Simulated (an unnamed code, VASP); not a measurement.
Given: the input of a run of the unnamed code on Ta2S.

File input:

```
crystal:
  lattice:
    - [2.80481, 0.0, 0.0]
    - [0.0, 2.80481, 0.0]
    - [0.0, 0.0, 7.53372]
  atoms:
    - { symbol: Ta, position: [0.5, 0.5, 0.18593] }
    - { symbol: Ta, position: [0.5, 0.5, 0.81407] }
    - { symbol: S, position: [0.5, 0.5, 0.5] }
hamiltonian:
  xc: { exchange: pbe, correlation: pbe, exx: { coeff: 0.5, omega: 0.2 } }
  pseudopotentials: { kind: paw }
kpoints:
  mp_grid: { grid: [5, 5, 2] }
scf:
  occupations: { method: fermi_dirac, width: 0.05 }
output:
  forces: true
  stress: true
  eigenvalues: true
```

Problem. Set up the same calculation for VASP 6.6.1. Potentials there: VASP PAW PBE potentials, release 64 (Ta_pv, S).

Solution. As run (the cutoff follows the program's own potentials):

POSCAR

```
Ta2S
1.0
    2.8048100000      0.0000000000      0.0000000000
    0.0000000000      2.8048100000      0.0000000000
    0.0000000000      0.0000000000      7.5337200000
Ta S
2 1
Direct
    0.5000000000      0.5000000000      0.1859300000
    0.5000000000      0.5000000000      0.8140700000
    0.5000000000      0.5000000000      0.5000000000
```

The input INCAR.step1:

```
PREC     = Accurate       # precision mode
ENCUT    = 520            # plane-wave cutoff, eV
EDIFF    = 1E-5           # SCF threshold, eV
ISMEAR   = -1             # smearing method
SIGMA    = 0.05           # smearing width, eV
LREAL    = F              # projectors in reciprocal space
LASPH    = T              # aspherical terms in the spheres
NELM     = 100            # most SCF steps
ALGO     = Normal         # electronic algorithm
ISIF     = 2              # what is computed and relaxed
LWAVE    = T              # write WAVECAR
NBANDS   = 21             # bands
GGA      = PE             # functional
```

INCAR.step2

```
PREC     = Accurate       # precision mode
ENCUT    = 520            # plane-wave cutoff, eV
EDIFF    = 1E-6           # SCF threshold, eV
ISMEAR   = -1             # smearing method
SIGMA    = 0.05           # smearing width, eV
LREAL    = F              # projectors in reciprocal space
LASPH    = T              # aspherical terms in the spheres
NELM     = 100            # most SCF steps
ALGO     = Normal         # electronic algorithm
ISIF     = 2              # what is computed and relaxed
LWAVE    = F              # write WAVECAR
LCHARG   = T              # write CHGCAR
GGA      = PE             # functional
LHFCALC  = T              # exact exchange
AEXX     = 0.5            # exact-exchange fraction
HFSCREEN = 0.2            # screening, 1/A
PRECFOCK = Normal       
LELF     = T              # ELF
LVHAR    = T            
NBANDS   = 21             # bands
ISTART   = 1
```

File KPOINTS:

```
Automatic mesh
0
Gamma
  5 5 2
```

Potentials or basis: VASP PAW PBE potentials, release 64 (Ta_pv, S).

Launch:

```console
$ cat potpaw_PBE.64/Ta_pv/POTCAR potpaw_PBE.64/S/POTCAR > POTCAR
$ cp INCAR.step1 INCAR
$ mpirun -np 1 vasp_std > vasp.out
$ cp INCAR.step2 INCAR
$ mpirun -np 1 vasp_std > vasp.out
```

Both were run:

|  | VASP | unnamed code | unnamed code less VASP |
| --- | --- | --- | --- |
| gap on the k mesh at the Fermi level (eV) | none | none | - |
| pressure (GPa) | -4.7 | -3.1 | +1.60 |
| traceless stress, the component that is largest in VASP (GPa) | 5.42 | 5.16 | -0.263 |

VASP's potentials were made for PBE, not for PBE-based screened hybrid. A gap of «none» marks a metal or a gap that the smearing closes. The functional is the same, so the differences come from potentials, cutoffs and numerics. VASP's potentials hold 28 valence electrons a cell and the unnamed code's 32, so a difference there can come from the potentials and not from the codes.

The k mesh is coarse, so the values compare programs but aren't converged. Spin-orbit coupling is off throughout.

Cost of the runs:

|  | unnamed code | VASP |
| --- | --- | --- |
| wall time | 52 s | not given |
| run on | 2 threads | 1 core |
| processor | AMD EPYC 7R13 (Zen 3) | Intel Xeon Platinum 8259CL (Skylake/Cascade Lake) |
| GPUs | 1 NVIDIA H100 GPU | none |
| launch command | not recorded | `mpirun -np 1 vasp_std > vasp.out` |

Each time is that of a single run on a shared host, so it is rough. A run may also have computed things that aren't shown. The unnamed code was a development build. These times show the scale of the cost.
